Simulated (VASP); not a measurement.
MoS2 (l.pb), 3 atoms in the cell. The cell holds a slab with vacuum, 3 atoms: a = 3.120 Å, b = 3.120 Å, c = 24.833 Å, α = 90.00°, β = 90.00°, γ = 120.00°. 

| Item | Value |
| --- | --- |
| Program | VASP 6.6.1 |
| Task | single point |
| Functional | LDA |
| Potentials or basis | VASP PAW LDA potentials, release 64 (S, Mo_sv) |
| Cutoff | 400 eV |
| k mesh | 12 × 12 × 1 |
| Occupations | gaussian, width 0.04 eV |
| Spin | no spin polarisation |
| Dipole correction | yes |
| Further INCAR settings | ALGO = Normal; EDIFF = 1e-06; NBANDS = 20; NELMDL = -8 |

Potentials or basis: VASP PAW LDA potentials, release 64 (S, Mo_sv).

The run is started by

```sh
$ cat potpaw_LDA.64/S/POTCAR potpaw_LDA.64/Mo_sv/POTCAR > POTCAR
$ mpirun -np 1 vasp_std > vasp.out
```

Hardware: 1 thread of Intel Xeon 8259CL (shared host).

Q: Estimate the wall time of this run.

A: Wall time 2 min on 1 thread of Intel Xeon 8259CL (shared host), peak memory 0.22 GiB. Counts: scf iterations 26, k points 19.
